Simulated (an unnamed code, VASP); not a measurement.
# One calculation of Zn5O, two programs

The input INCAR:

```
ALGO     = Normal         # electronic algorithm
EDIFF    = 1E-7           # SCF threshold, eV
EDIFFG   = -0.04          # ionic threshold
ENCUT    = 600            # plane-wave cutoff, eV
GGA      = PE             # functional
IBRION   = 2              # ionic algorithm
ISIF     = 3              # what is computed and relaxed
ISMEAR   = 0              # smearing method
LASPH    = T              # aspherical terms in the spheres
LCHARG   = F              # write CHGCAR
LREAL    = F              # projectors in reciprocal space
LWAVE    = F              # write WAVECAR
NELM     = 80             # most SCF steps
NSW      = 90             # ionic steps
PREC     = Accurate       # precision mode
SIGMA    = 0.1            # smearing width, eV
```

KPOINTS

```
k-points
0
Gamma
  6 6 4
```

The input POSCAR:

```
Zn5O
1.0
    4.0528827300      0.0000000000      0.0000000000
   -2.0264413600      3.5098994000      0.0000000000
    0.0000000000      0.0000000000      6.2172345100
Zn O
5 1
Direct
    0.0000000000      0.0000000000      0.8998528300
    0.5000000000      0.0000000000      0.7314196300
    0.0000000000      0.5000000000      0.7314196300
    0.5000000000      0.5000000000      0.7314196300
    0.0000000000      0.0000000000      0.4164575500
    0.0000000000      0.0000000000      0.1396592500
```

Input for the unnamed code:

```yaml
crystal:
  lattice:
    - [4.05288273, 0.0, 0.0]
    - [-2.02644136, 3.5098994, 0.0]
    - [0.0, 0.0, 6.21723451]
  atoms:
    - { symbol: Zn, position: [0.0, 0.0, 0.89985283] }
    - { symbol: Zn, position: [0.5, 0.0, 0.73141963] }
    - { symbol: Zn, position: [0.0, 0.5, 0.73141963] }
    - { symbol: Zn, position: [0.5, 0.5, 0.73141963] }
    - { symbol: Zn, position: [0.0, 0.0, 0.41645755] }
    - { symbol: O, position: [0.0, 0.0, 0.13965925] }
basis:
  ecutwfc: 420
kpoints:
  mp_grid: { grid: [6, 6, 4] }
hamiltonian:
  xc: pbe
scf:
  occupations: { method: gaussian, width: 0.1 }
  lower_state_search: "off"
output:
  forces: true
  stress: true
  eigenvalues: true
relax:
  adjacent_minimum: "off"
  f_tol: 0.04
  max_steps: 70
  cell: { stress_tol: 0.4 }
```

Alike in both runs: task relaxation of cell and atoms; functional PBE; k mesh 6 × 6 × 4; occupations gaussian, width 0.1 eV; no spin polarisation.

|  | VASP | unnamed code |
| --- | --- | --- |
| version | VASP 6.6.1 | unnamed code |
| potentials or method | VASP PAW PBE potentials, release 64 (Zn, O) | scalar-relativistic, plane waves, PAW |
| plane-wave cutoff (eV) | 600 | 420 |
| valence electrons in the cell | 66 | 66 |

VASP gave:

* gap on the k mesh at the Fermi level, each at its own relaxed structure (eV): none
* relaxed volume (Å³/atom): 22.13
* relaxed length of the cell vector where the two differ most in proportion (Å): 4.968

Question: Which values does the unnamed code return?

Answer: gap on the k mesh at the Fermi level, each at its own relaxed structure (eV): none; relaxed volume (Å³/atom): 22.28; relaxed length of the cell vector where the two differ most in proportion (Å): 4.990.

A gap of «none» marks a metal or a gap that the smearing closes.

Noted on VASP's run: the volume moved by over 15 %.

Time and hardware:

|  | unnamed code | VASP |
| --- | --- | --- |
| wall time | 213 s | not given |
| run on | 1 thread | 1 core |
| processor | Intel Xeon at 2.5 GHz (Skylake/Cascade Lake) | Intel Xeon 6975P-C (Granite Rapids) |
| launch command | `dft run input.yaml --threads 1 --pin off --max-ram 2560MiB --backend cpu --events-out ev --progress --plain --runs-dir out` | `mpirun -np 1 vasp_std > vasp.out` |

Each run was timed once on a host shared with other jobs, which can slow it. The unnamed code's time covers its whole relaxation, of 12 steps. The unnamed code was a development build.
